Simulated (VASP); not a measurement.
# Al2Pt (Fm-3m) in VASP: notebook

The runs below take Al2Pt through relaxation of cell and atoms, single point, with PBEsol.

All numbers are computed with VASP 6.6.1; they aren't measurements. Logs are shortened: lines on timing, memory, paths and dates and some standing lists are left out, and cuts for length are marked.

## 1. The cell of the first run

It takes space group Fm-3m (No. 225, cubic). Conventional cell: a = 5.910 Å, b = 5.910 Å, c = 5.910 Å, α = 90.00°, β = 90.00°, γ = 90.00°. Al (site symmetry -43m) has 4 Pt at 2.56 Å and 6 Al at 2.96 Å within 3.4 Å. Within 3.4 Å of Pt (site symmetry m-3m) lie 8 Al at 2.56 Å.

## 2. Relaxation of cell and atoms, PBEsol

The input, INCAR:

```
ALGO     = Normal         # electronic algorithm
EDIFF    = 1E-7           # SCF threshold, eV
EDIFFG   = -0.01          # ionic threshold
ENCUT    = 500            # plane-wave cutoff, eV
GGA      = PS             # functional
GGA_COMPAT= F            
IBRION   = 2              # ionic algorithm
ISIF     = 3              # what is computed and relaxed
ISMEAR   = -1             # smearing method
LASPH    = T              # aspherical terms in the spheres
LCHARG   = F              # write CHGCAR
LREAL    = F              # projectors in reciprocal space
LWAVE    = F              # write WAVECAR
NELM     = 120            # most SCF steps
NELMIN   = 4            
NSW      = 80             # ionic steps
PREC     = Accurate       # precision mode
SIGMA    = 0.15           # smearing width, eV
```

The input, KPOINTS:

```
k-points
0
Gamma
  9 9 9
```

The input, POSCAR:

```
Al2Pt
1.0
    0.0000000000      2.9550000000      2.9550000000
    2.9550000000      0.0000000000      2.9550000000
    2.9550000000      2.9550000000      0.0000000000
Al Pt
2 1
Direct
    0.2500000000      0.2500000000      0.2500000000
    0.7500000000      0.7500000000      0.7500000000
    0.0000000000      0.0000000000      0.0000000000
```

Potentials or basis: VASP PAW PBE potentials, release 64 (Al, Pt).

The run is started by

```bash
$ cat potpaw_PBE.64/Al/POTCAR potpaw_PBE.64/Pt/POTCAR > POTCAR
$ mpirun -np 1 vasp_std > vasp.out
```

OUTCAR:

```text
EDIFF = 1E-7
   EDIFFG = -0.01
   ENCUT = 500
   GGA = PS
   IBRION = 2
   ISIF = 3
   ISMEAR = -1
   LASPH = T
   LREAL = F
   NELM = 120
   NELMIN = 4
   NSW = 80
   PREC = Accurate

 ion  position               nearest neighbor table
   1  0.250  0.250  0.250-   3 2.56   3 2.56   3 2.56   3 2.56   2 2.96   2 2.96   2 2.96   2 2.96
                             2 2.96   2 2.96
   2  0.750  0.750  0.750-   3 2.56   3 2.56   3 2.56   3 2.56   1 2.96   1 2.96   1 2.96   1 2.96
                             1 2.96   1 2.96
   3  0.000  0.000  0.000-   2 2.56   2 2.56   2 2.56   1 2.56   2 2.56   1 2.56   1 2.56   1 2.56

  LATTYP: Found a face centered cubic cell.
 ALAT       =     5.9100000000

  Lattice vectors:

 A1 = (   0.0000000000,   2.9550000000,   2.9550000000)
 A2 = (   2.9550000000,   0.0000000000,   2.9550000000)
 A3 = (   2.9550000000,   2.9550000000,   0.0000000000)

Analysis of symmetry for initial positions (statically):
=====================================================================
 Subroutine PRICEL returns:
 Original cell was already a primitive cell.

 Routine SETGRP: Setting up the symmetry group for a
 face centered cubic supercell.

 Subroutine GETGRP returns: Found 48 space group operations
 (whereof 48 operations were pure point group operations)
 out of a pool of 48 trial point group operations.

The static configuration has the point symmetry O_h .

Analysis of symmetry for dynamics (positions and initial velocities):
=====================================================================
 Subroutine PRICEL returns:
 Original cell was already a primitive cell.

 Routine SETGRP: Setting up the symmetry group for a
 face centered cubic supercell.

 Subroutine GETGRP returns: Found 48 space group operations
 (whereof 48 operations were pure point group operations)
 out of a pool of 48 trial point group operations.

The dynamic configuration has the point symmetry O_h .

 Subroutine INISYM returns: Found 48 space group operations
 (whereof 48 operations are pure point group operations),
 and found     1 'primitive' translations

----------------------------------------------------------------------------------------

                                     Primitive cell

  volume of cell :      51.6063

  direct lattice vectors                    reciprocal lattice vectors
     0.000000000  2.955000000  2.955000000    -0.169204738  0.169204738  0.169204738
     2.955000000  0.000000000  2.955000000     0.169204738 -0.169204738  0.169204738
     2.955000000  2.955000000  0.000000000     0.169204738  0.169204738 -0.169204738

  length of vectors
     4.179001077  4.179001077  4.179001077     0.293071203  0.293071203  0.293071203

  position of ions in fractional coordinates (direct lattice)
     0.250000000  0.250000000  0.250000000
     0.750000000  0.750000000  0.750000000
     0.000000000  0.000000000  0.000000000

  ion indices of the primitive-cell ions
   primitive index   ion index
                 1           1
                 2           2
                 3           3

----------------------------------------------------------------------------------------

 KPOINTS: k-points

Automatic generation of k-mesh.
 Grid dimensions read from file:
 generate k-points for:    9    9    9

 Generating k-lattice:

  Cartesian coordinates                     Fractional coordinates (reciprocal lattice)
    -0.018800526  0.018800526  0.018800526     0.111111111  0.000000000  0.000000000
     0.018800526 -0.018800526  0.018800526     0.000000000  0.111111111  0.000000000
     0.018800526  0.018800526 -0.018800526     0.000000000  0.000000000  0.111111111

  Length of vectors
     0.032563467  0.032563467  0.032563467

  Shift w.r.t. Gamma in fractional coordinates (k-lattice)
     0.000000000  0.000000000  0.000000000

 Subroutine IBZKPT returns following result:
 ===========================================

 Found     35 irreducible k-points:

 Following reciprocal coordinates:
            Coordinates               Weight
  0.000000  0.000000  0.000000      1.000000
  0.111111  0.000000  0.000000      8.000000
  0.222222  0.000000  0.000000      8.000000
  0.333333  0.000000  0.000000      8.000000
  0.444444  0.000000  0.000000      8.000000
  0.111111  0.111111  0.000000      6.000000
[... 16 lines left out ...]
 -0.333333  0.333333  0.000000     12.000000
  0.444444  0.444444  0.000000      6.000000
 [... further k-points ...]
   k-points           NKPTS =     35   k-points in BZ     NKDIM =     35   number of bands    NBANDS=     12
   number of dos      NEDOS =    301   number of ions     NIONS =      3
   total plane-waves  NPLWV =  27000
   dimension x,y,z NGX =    30 NGY =   30 NGZ =   30
   dimension x,y,z NGXF=    60 NGYF=   60 NGZF=   60
   ions per type =               2   1
   NGX,Y,Z   is equivalent  to a cutoff of  11.93, 11.93, 11.93 a.u.
   NGXF,Y,Z  is equivalent  to a cutoff of  23.87, 23.87, 23.87 a.u.
 SYSTEM =  unknown system
   PREC   = accura    normal or accurate (medium, high low for compatibility)
   ISTART =      0    job   : 0-new  1-cont  2-samecut
   ICHARG =      2    charge: 1-file 2-atom 10-const
   ISPIN  =      1    spin polarized calculation?
   LNONCOLLINEAR =      F non collinear calculations
   LSORBIT =      F    spin-orbit coupling
   LASPH  =      T    aspherical Exc in radial PAW
   ENCUT  =  500.0 eV  36.75 Ry    6.06 a.u.   7.62  7.62  7.62*2*pi/ulx,y,z
   NELM   =    120;   NELMIN=  4; NELMDL= -5     # of ELM steps
   EDIFF  = 0.1E-06   stopping-criterion for ELM
   LREAL  =      F    real-space projection
   EDIFFG = -.1E-01   stopping-criterion for IOM
   NSW    =     80    number of steps for IOM
   IBRION =      2    ionic relax: 0-MD 1-quasi-New 2-CG
   NFREE  =      1    steps in history (QN), initial steepest desc. (CG)
   ISIF   =      3    stress and relaxation
   ISYM   =      2    0-nonsym 1-usesym 2-fastsym
   POTIM  = 0.5000    time-step for ionic-motion
   TEBEG  =    0.0;   TEEND  =   0.0 temperature during run
   PSTRESS=    0.0 pullay stress
   NELECT =      16.0000    total number of electrons
   NUPDOWN=      -1.0000    fix difference up-down
   EMIN   =  10.00;   EMAX   =-10.00  energy-range for DOS
   EFERMI =   0.00;   METHOD = LEGACY
   ISMEAR =    -1;   SIGMA  =   0.15  broadening in eV -4-tet -1-fermi 0-gaus
   EFERMI_NEDOS =   21; number of points for ismear=-14 and -15
   IALGO  =     38    algorithm
   IMIX   =      4    mixing-type and parameters
     AMIX     =   0.40;   BMIX     =  1.00
     AMIX_MAG =   1.60;   BMIX_MAG =  1.00
  volume/ion in A,a.u.               =      17.20       116.09
  Fermi-wavevector in a.u.,A,eV,Ry     =   1.108019  2.093853 16.703966  1.227707
  Thomas-Fermi vector in A             =   2.244541
   LORBIT       =      0    0 simple, 1 ext, 2 COOP (PROOUT), +10 PAW based schemes
   GGA     = PS    functional components
   LHFCALC =     F    Hartree Fock is set to
   AEXX    =    0.0000 exact exchange contribution
   IVDW    =     0    specifies the selected vdW correction
   LEPSILON=     F    determine dielectric tensor
   LRPA    =     F    only Hartree local field effects (RPA)
 conjugate gradient relaxation of ions
 non-spin polarized calculation
  energy-cutoff  :      500.00
  volume of cell :       51.61
 maximum number of plane-waves:      1363
   NGX = 15   NGY = 15   NGZ = 15

--------------------------------------- Ionic step        1  -------------------------------------------

 number of electron      16.0000002 magnetization

 Free energy of the ion-electron system (eV)
  ---------------------------------------------------
  ext. energy  EPLUGINS =         0.00000000
  ---------------------------------------------------
  free energy    TOTEN  =       -17.81164802 eV

  energy without entropy =      -17.72906087  energy(sigma->0) =      -17.77035445

------------------------ aborting loop because EDIFF is reached ----------------------------------------

  FORCE on cell =-STRESS in cart. coord.  units (eV):
  Direction    XX          YY          ZZ          XY          YZ          ZX
  --------------------------------------------------------------------------------------
  -------------------------------------------------------------------------------------
  Total       -0.3072727     -0.3072727     -0.3072727     -0.0000000     -0.0000000      0.0000000
  in kB       -9.5396440     -9.5396440     -9.5396440     -0.0000000     -0.0000000      0.0000000
  external PRESSURE =      -9.5396440 kB  Pullay stress =       0.0000000 kB
[... 59 lines left out ...]
  energy  without entropy=      -17.7297177771  energy(sigma->0) =      -17.77052678

--------------------------------------- Ionic step        3  -------------------------------------------

 number of electron      16.0000001 magnetization

 Free energy of the ion-electron system (eV)
  ---------------------------------------------------
  ext. energy  EPLUGINS =         0.00000000
  ---------------------------------------------------
  free energy    TOTEN  =       -17.81272792 eV

  energy without entropy =      -17.73059881  energy(sigma->0) =      -17.77166337

 E-fermi :   7.9109     XC(G=0): -10.8430

 val. band max:        7.8744599271   @ k =   0.4444   0.3333   0.1111
 cond. band min:       7.9953903292   @ k =  -0.4444   0.2222   0.0000
 fundamental gap:      0.1209304021
 Fermi energy:         7.9108766791

 k-point     1 :       0.0000    0.0000    0.0000
  band No.  band energies     occupation
      1      -2.4129      2.00000
      2       2.7769      2.00000
      3       2.7769      2.00000
      4       2.7769      2.00000
      5       4.1426      2.00000
      6       4.1426      2.00000
      7      10.9159      0.00000
      8      11.6714      0.00000
      9      11.6714      0.00000
     10      11.6714      0.00000
     11      13.3385      0.00000
     12      13.3385      0.00000
[... 331 lines left out ...]
 k-point    24 :       0.4444    0.4444    0.0000
  band No.  band energies     occupation
      1       0.9893      2.00000
      2       1.7784      2.00000
      3       2.4953      2.00000
      4       3.9700      2.00000
      5       3.9700      2.00000
      6       4.6237      2.00000
      7       4.6310      2.00000
      8       6.4036      1.99991
      9       6.4036      1.99991
     10      11.0797      0.00000
     11      11.2185      0.00000
     12      15.9996      0.00000

 [... further k-points ...]
[... 5 lines left out ...]
  --------------------------------------------------------------------------------------
  -------------------------------------------------------------------------------------
  Total        0.0003054      0.0003054      0.0003054      0.0000000     -0.0000000      0.0000000
  in kB        0.0095473      0.0095473      0.0095473      0.0000000     -0.0000000      0.0000000
  external PRESSURE =       0.0095473 kB  Pullay stress =       0.0000000 kB
[... 18 lines left out ...]
  FREE ENERGIE OF THE ION-ELECTRON SYSTEM (eV)
  ---------------------------------------------------
  free  energy   TOTEN  =       -17.8127279212 eV

  energy  without entropy=      -17.7305988127  energy(sigma->0) =      -17.77166337

 reached required accuracy - stopping structural energy minimisation
```

It took 71 s on 1 thread of Intel Xeon 8481C, shared host; peak memory 0.18 GiB.

What came out:

| Property | Result |
| --- | --- |
| Free energy | -17.8127 eV |
| Relaxed volume | 17.08 Å³/atom |
| Relaxed cell | a = 4.169 Å, b = 4.169 Å, c = 4.169 Å, α = 60.00°, β = 60.00°, γ = 60.00° |
| Space group after relaxing (to 0.1 Å) | Fm-3m (No. 225) |
| Energy gained by relaxing | 0.4 meV/atom |
| Ionic steps | 3 |
| Pressure after relaxing | 0.0 GPa |
| Band gap on the k mesh | zero (bands 8 and 9 overlap by 5.27 eV) |

The path:
```
step  energy change (eV)  largest force (eV/Å)  pressure (GPa)  volume (Å³)
   1              0.0000                0.0000           -0.95        51.61
   2              0.0003                0.0000            1.13        50.85
   3             -0.0011                0.0000            0.00        51.25
```

Final structure:
```yaml
crystal:
  lattice:
    - [0.00000, 2.94811, 2.94811]
    - [2.94811, 0.00000, 2.94811]
    - [2.94811, 2.94811, 0.00000]
  atoms:
    - { symbol: Al, position: [0.25000, 0.25000, 0.25000] }
    - { symbol: Al, position: [0.75000, 0.75000, 0.75000] }
    - { symbol: Pt, position: [0.00000, 0.00000, 0.00000] }
```

Levels at points of the mesh, in eV from the Fermi level:
```tsv
k point	band 5	band 6	band 7	band 8	band 9	band 10	band 11	band 12
(0.00, 0.00, 0.00)	-3.77	-3.77	3.01	3.76	3.76	3.76	5.43	5.43
```

Caveat: the PAW data sets were made with another functional, which shifts forces and pressure a little; spin-orbit coupling is left out, which moves the levels of the heavy elements.

## 3. Relaxation of cell and atoms, PBEsol, target pressure 20 GPa, at which the enthalpy is minimised

The input, INCAR:

```
SYSTEM = Al2Pt
PREC     = Accurate       ! precision mode
ENCUT    = 500            ! plane-wave cutoff, eV
EDIFF    = 1E-7           ! SCF threshold, eV
ISMEAR   = -1             ! smearing method
SIGMA    = 0.15           ! smearing width, eV
LREAL    = .FALSE.        ! projectors in reciprocal space
LASPH    = .TRUE.         ! aspherical terms in the spheres
NELM     = 120            ! most SCF steps
ALGO     = Normal         ! electronic algorithm
ISIF     = 3              ! what is computed and relaxed
LWAVE    = .FALSE.        ! write WAVECAR
LCHARG   = .FALSE.        ! write CHGCAR
GGA      = PS             ! functional
IBRION   = 2              ! ionic algorithm
NSW      = 80             ! ionic steps
EDIFFG   = -0.01          ! ionic threshold
PSTRESS  = 200.0        
GGA_COMPAT= .FALSE.      
NELMIN   = 4
```

The input, KPOINTS:

```
regular mesh
0
G
  9 9 9
  0 0 0
```

POSCAR is that of step 2.

Potentials or basis: VASP PAW PBE potentials, release 64 (Al, Pt).

The run is started by

```bash
$ cat potpaw_PBE.64/Al/POTCAR potpaw_PBE.64/Pt/POTCAR > POTCAR
$ mpirun -np 1 vasp_std > vasp.out
```

It took 69 s on 1 thread of Intel Xeon 8481C, shared host; peak memory 0.19 GiB.

It converged, with:

| Property | Result |
| --- | --- |
| Free energy | -17.5033 eV |
| Relaxed volume | 15.26 Å³/atom |
| Relaxed cell | a = 4.016 Å, b = 4.016 Å, c = 4.016 Å, α = 60.00°, β = 60.00°, γ = 60.00° |
| Space group after relaxing (to 0.1 Å) | Fm-3m (No. 225) |
| Energy change on relaxing (the run minimises the enthalpy) | +102.8 meV/atom |
| Ionic steps | 5 |
| Pressure after relaxing | 20.1 GPa |
| Band gap on the k mesh | zero (bands 8 and 9 overlap by 5.54 eV) |

The path:
```csv
step,energy change (eV),largest force (eV/Å),pressure (GPa),volume (Å³)
1,0.0000,0.0000,-0.95,51.61
2,3.3180,0.0000,97.29,36.56
3,0.2575,0.0000,18.08,46.22
4,0.2947,0.0000,19.57,45.90
5,0.3083,0.0000,20.10,45.79
```

Final structure:
```
Al Pt
1.0
     0.00000    2.83954    2.83954
     2.83954    0.00000    2.83954
     2.83954    2.83954    0.00000
Al Pt
2 1
Direct
  0.25000 0.25000 0.25000
  0.75000 0.75000 0.75000
  0.00000 0.00000 0.00000
```

Levels at points of the mesh, in eV from the Fermi level:
```
           k point  band 6  band 7  band 8  band 9  band 10  band 11
(0.00, 0.00, 0.00)   -4.29    3.82    3.82    3.82     3.88     6.74
```

Caveat: the cell is relaxed towards a set pressure, so the run minimises the enthalpy, not the energy; the PAW data sets were made with another functional, which shifts forces and pressure a little; spin-orbit coupling is left out, which moves the levels of the heavy elements.

(Continued in part 2 of 2.)

The gap in the log of VASP goes by the Fermi energy; the results here count the filled bands.